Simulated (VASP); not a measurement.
# ZnSn4N (F-43m) in VASP: a series of runs, part 2 of 2

VASP 6.6.1.

### 4 Single point, PBE

This run uses another cell than the first one, of 26.06 Å³/atom.

File INCAR:

```
SYSTEM = ZnSn4N
PREC = Accurate
ENCUT = 600
EDIFF = 1E-6
ISMEAR = 0
SIGMA = 0.1
LREAL = .FALSE.
LASPH = .TRUE.
NELM = 120
ALGO = Normal
ISIF = 2
LWAVE = .FALSE.
LCHARG = .FALSE.
GGA = PE
NBANDS = 46
GGA_COMPAT = .FALSE.
```

File KPOINTS:

```
Automatic mesh
0
G
  8 8 8
  0 0 0
```

File POSCAR:

```
ZnSn4N
1.0
    0.0000000000      4.2757342474      4.2757342474
    4.2757342474      0.0000000000      4.2757342474
    4.2757342474      4.2757342474      0.0000000000
Zn Sn N
1 4 1
Direct
    0.0000000000      0.0000000000      0.0000000000
    0.3751810180      0.3751810180      0.8744569460
    0.3751810180      0.8744569460      0.3751810180
    0.8744569460      0.3751810180      0.3751810180
    0.3751810180      0.3751810180      0.3751810180
    0.7500000000      0.7500000000      0.7500000000
```

Potentials or basis: VASP PAW PBE potentials, release 64 (Zn, Sn_d, N).

Command:

```console
> cat potpaw_PBE.64/Zn/POTCAR potpaw_PBE.64/Sn_d/POTCAR potpaw_PBE.64/N/POTCAR > POTCAR
> mpirun -np 1 vasp_std > vasp.out
```

OUTCAR:

```text
SYSTEM = ZnSn4N
   PREC = Accurate
   ENCUT = 600
   EDIFF = 1E-6
   ISMEAR = 0
   LREAL = .FALSE.
   LASPH = .TRUE.
   NELM = 120
   ISIF = 2
   GGA = PE

 ion  position               nearest neighbor table
   1  0.000  0.000  0.000-
   2  0.375  0.375  0.874-   3 3.02   4 3.02   5 3.02   5 3.03   3 3.03   4 3.03
   3  0.375  0.874  0.375-   2 3.02   4 3.02   5 3.02   2 3.03   5 3.03   4 3.03
   4  0.874  0.375  0.375-   2 3.02   3 3.02   5 3.02   5 3.03   2 3.03   3 3.03
   5  0.375  0.375  0.375-   2 3.02   3 3.02   4 3.02   2 3.03   3 3.03   4 3.03
   6  0.750  0.750  0.750-

  LATTYP: Found a face centered cubic cell.
 ALAT       =     8.5514684948

  Lattice vectors:

 A1 = (   0.0000000000,   4.2757342474,   4.2757342474)
 A2 = (   4.2757342474,   0.0000000000,   4.2757342474)
 A3 = (   4.2757342474,   4.2757342474,   0.0000000000)

Analysis of symmetry for initial positions (statically):
=====================================================================
 Subroutine PRICEL returns:
 Original cell was already a primitive cell.

 Routine SETGRP: Setting up the symmetry group for a
 face centered cubic supercell.

 Subroutine GETGRP returns: Found 24 space group operations
 (whereof 24 operations were pure point group operations)
 out of a pool of 48 trial point group operations.

The static configuration has the point symmetry T_d .

Analysis of symmetry for dynamics (positions and initial velocities):
=====================================================================
 Subroutine PRICEL returns:
 Original cell was already a primitive cell.

 Routine SETGRP: Setting up the symmetry group for a
 face centered cubic supercell.

 Subroutine GETGRP returns: Found 24 space group operations
 (whereof 24 operations were pure point group operations)
 out of a pool of 48 trial point group operations.

The dynamic configuration has the point symmetry T_d .

 Subroutine INISYM returns: Found 24 space group operations
 (whereof 24 operations are pure point group operations),
 and found     1 'primitive' translations

----------------------------------------------------------------------------------------

                                     Primitive cell

  volume of cell :     156.3371

  direct lattice vectors                    reciprocal lattice vectors
     0.000000000  4.275734247  4.275734247    -0.116938980  0.116938980  0.116938980
     4.275734247  0.000000000  4.275734247     0.116938980 -0.116938980  0.116938980
     4.275734247  4.275734247  0.000000000     0.116938980  0.116938980 -0.116938980

  length of vectors
     6.046801362  6.046801362  6.046801362     0.202544254  0.202544254  0.202544254

  position of ions in fractional coordinates (direct lattice)
     0.000000000  0.000000000  0.000000000
     0.375181018  0.375181018  0.874456946
     0.375181018  0.874456946  0.375181018
     0.874456946  0.375181018  0.375181018
     0.375181018  0.375181018  0.375181018
     0.750000000  0.750000000  0.750000000

  ion indices of the primitive-cell ions
   primitive index   ion index
                 1           1
                 2           2
                 3           3
                 4           4
                 5           5
[... 29 lines left out ...]
            Coordinates               Weight
  0.000000  0.000000  0.000000      1.000000
  0.125000  0.000000  0.000000      8.000000
  0.250000  0.000000  0.000000      8.000000
  0.375000  0.000000  0.000000      8.000000
  0.500000  0.000000  0.000000      4.000000
  0.125000  0.125000  0.000000      6.000000
[... 16 lines left out ...]
  0.500000  0.250000  0.125000     48.000000
 -0.375000  0.250000  0.125000     24.000000
 [... further k-points ...]
   k-points           NKPTS =     29   k-points in BZ     NKDIM =     29   number of bands    NBANDS=     46
   number of dos      NEDOS =    301   number of ions     NIONS =      6
   total plane-waves  NPLWV = 110592
   dimension x,y,z NGX =    48 NGY =   48 NGZ =   48
   dimension x,y,z NGXF=    96 NGYF=   96 NGZF=   96
   ions per type =               1   4   1
   NGX,Y,Z   is equivalent  to a cutoff of  13.20, 13.20, 13.20 a.u.
   NGXF,Y,Z  is equivalent  to a cutoff of  26.39, 26.39, 26.39 a.u.
 SYSTEM =  ZnSn4N
   PREC   = accura    normal or accurate (medium, high low for compatibility)
   ISTART =      0    job   : 0-new  1-cont  2-samecut
   ICHARG =      2    charge: 1-file 2-atom 10-const
   ISPIN  =      1    spin polarized calculation?
   LNONCOLLINEAR =      F non collinear calculations
   LSORBIT =      F    spin-orbit coupling
   LASPH  =      T    aspherical Exc in radial PAW
   ENCUT  =  600.0 eV  44.10 Ry    6.64 a.u.  12.08 12.08 12.08*2*pi/ulx,y,z
   NELM   =    120;   NELMIN=  2; NELMDL= -5     # of ELM steps
   EDIFF  = 0.1E-05   stopping-criterion for ELM
   LREAL  =      F    real-space projection
   EDIFFG = 0.1E-04   stopping-criterion for IOM
   NSW    =      0    number of steps for IOM
   IBRION =     -1    ionic relax: 0-MD 1-quasi-New 2-CG
   NFREE  =      0    steps in history (QN), initial steepest desc. (CG)
   ISIF   =      2    stress and relaxation
   ISYM   =      2    0-nonsym 1-usesym 2-fastsym
   POTIM  = 0.5000    time-step for ionic-motion
   TEBEG  =    0.0;   TEEND  =   0.0 temperature during run
   PSTRESS=    0.0 pullay stress
   NELECT =      73.0000    total number of electrons
   NUPDOWN=      -1.0000    fix difference up-down
   EMIN   =  10.00;   EMAX   =-10.00  energy-range for DOS
   EFERMI =   0.00;   METHOD = LEGACY
   ISMEAR =     0;   SIGMA  =   0.10  broadening in eV -4-tet -1-fermi 0-gaus
   EFERMI_NEDOS =   21; number of points for ismear=-14 and -15
   IALGO  =     38    algorithm
   IMIX   =      4    mixing-type and parameters
     AMIX     =   0.40;   BMIX     =  1.00
     AMIX_MAG =   1.60;   BMIX_MAG =  1.00
  volume/ion in A,a.u.               =      26.06       175.84
  Fermi-wavevector in a.u.,A,eV,Ry     =   1.270072  2.400088 21.947332  1.613083
  Thomas-Fermi vector in A             =   2.403079
   LORBIT       =      0    0 simple, 1 ext, 2 COOP (PROOUT), +10 PAW based schemes
   GGA     = PE    functional components
   LHFCALC =     F    Hartree Fock is set to
   AEXX    =    0.0000 exact exchange contribution
   IVDW    =     0    specifies the selected vdW correction
   LEPSILON=     F    determine dielectric tensor
   LRPA    =     F    only Hartree local field effects (RPA)
 non-spin polarized calculation
 Gauss-broadening in eV      SIGMA  =   0.10
  energy-cutoff  :      600.00
  volume of cell :      156.34
 maximum number of plane-waves:      5238
   NGX = 25   NGY = 25   NGZ = 25

 number of electron      73.0000025 magnetization

 Free energy of the ion-electron system (eV)
  ---------------------------------------------------
  ext. energy  EPLUGINS =         0.00000000
  ---------------------------------------------------
  free energy    TOTEN  =       -17.81727634 eV

  energy without entropy =      -17.78554680  energy(sigma->0) =      -17.80141157

 E-fermi :   5.1425     XC(G=0):  -9.6968

 val. band max:        5.1407846774   @ k =  -0.3750   0.3750   0.1250
 cond. band min:       5.1495262826   @ k =   0.5000   0.5000   0.0000
 fundamental gap:      0.0087416052
 Fermi energy:         5.1425486592

 k-point     1 :       0.0000    0.0000    0.0000
  band No.  band energies     occupation
      1     -16.7404      2.00000
      2     -16.6272      2.00000
      3     -16.6272      2.00000
      4     -16.6253      2.00000
      5     -16.6253      2.00000
      6     -16.6253      2.00000
[... 1165 lines left out ...]
     45       9.7419      0.00000
     46      10.8096      0.00000

 [... further k-points ...]

------------------------ aborting loop because EDIFF is reached ----------------------------------------

  FORCE on cell =-STRESS in cart. coord.  units (eV):
  Direction    XX          YY          ZZ          XY          YZ          ZX
  --------------------------------------------------------------------------------------
  -------------------------------------------------------------------------------------
  Total       -0.0564196     -0.0564196     -0.0564196      0.0000000      0.0000000      0.0000000
  in kB       -0.5782008     -0.5782008     -0.5782008      0.0000000      0.0000000      0.0000000
  external PRESSURE =      -0.5782008 kB  Pullay stress =       0.0000000 kB

 VOLUME and BASIS-vectors are now :
 -----------------------------------------------------------------------------
  energy-cutoff  :      600.00
  volume of cell :      156.34
      direct lattice vectors                 reciprocal lattice vectors
     0.000000000  4.275734247  4.275734247    -0.116938980  0.116938980  0.116938980
     4.275734247  0.000000000  4.275734247     0.116938980 -0.116938980  0.116938980
     4.275734247  4.275734247  0.000000000     0.116938980  0.116938980 -0.116938980

 POSITION                                       TOTAL-FORCE (eV/Angst)
 -----------------------------------------------------------------------------------
      0.00000      0.00000      0.00000         0.000000      0.000000     -0.000000
      5.34312      5.34312      3.20835        -0.000005     -0.000005      0.000005
      5.34312      3.20835      5.34312        -0.000005      0.000005     -0.000005
      3.20835      5.34312      5.34312         0.000005     -0.000005     -0.000005
      3.20835      3.20835      3.20835         0.000005      0.000005      0.000005
      6.41360      6.41360      6.41360         0.000000      0.000000     -0.000000
 -----------------------------------------------------------------------------------
    total drift:                                0.000000      0.000000      0.000000

  FREE ENERGIE OF THE ION-ELECTRON SYSTEM (eV)
  ---------------------------------------------------
  free  energy   TOTEN  =       -17.8172763369 eV

  energy  without entropy=      -17.7855468016  energy(sigma->0) =      -17.80141157
```

It took 6 min on 1 thread of Intel Xeon 8259CL, shared host; peak memory 0.46 GiB.

What came out:

| Item | Value |
| --- | --- |
| Free energy | -17.8173 eV |
| Pressure | -0.1 GPa |
| Band gap on the k mesh | zero (an odd number of electrons rules out a gap without spin polarisation) |

Levels at points of the mesh, in eV from the Fermi level:
| k point | band 33 | band 34 | band 35 | band 36 | band 37 | band 38 | band 39 | band 40 | band 41 | band 42 |
| --- | --- | --- | --- | --- | --- | --- | --- | --- | --- | --- |
| (0.00, 0.00, 0.00) | -2.82 | -2.82 | -1.78 | -0.62 | -0.62 | -0.43 | -0.43 | -0.43 | 3.69 | 3.69 |
| (0.50, 0.00, 0.00) | -2.50 | -1.27 | -0.35 | -0.16 | -0.16 | 1.09 | 1.09 | 1.54 | 2.15 | 2.15 |
| (0.50, 0.50, 0.00) | -0.57 | -0.57 | -0.15 | 0.01 | 1.10 | 1.10 | 1.58 | 1.69 | 1.83 | 1.90 |

Caveat: spin-orbit coupling is left out, which moves the levels of the heavy elements.

### 5 Summary

```tsv
task	cell	k mesh	gap on the mesh (eV)	pressure (GPa)	largest force (eV/Å)
single point	a = 6.036 Å, angles 60.0°, 6 atoms, atomic positions A	4 × 4 × 4	none	0.0	0.03
relaxation of cell and atoms	relaxed from a = 5.644 Å, angles 60.0°, 6 atoms, atomic positions B	4 × 4 × 4	none	-0.2	0.02
single point	a = 6.047 Å, angles 60.0°, 6 atoms, atomic positions C	8 × 8 × 8	none	-0.1	-
```

Alike in all rows: level PBE; potentials or basis VASP PAW PBE potentials, release 64 (Zn, Sn_d, N); no spin polarisation; cutoff (eV) 600; smearing gaussian 0.1 eV.

Caveats: spin-orbit coupling is left out, which moves the levels of the heavy elements; the volume moved by over 15 % at a fixed basis, so the end points are rough (at least some runs).

Absolute energies hang on the potentials; compare differences alone.

The gap in the log of VASP goes by the Fermi energy; the results here count the filled bands.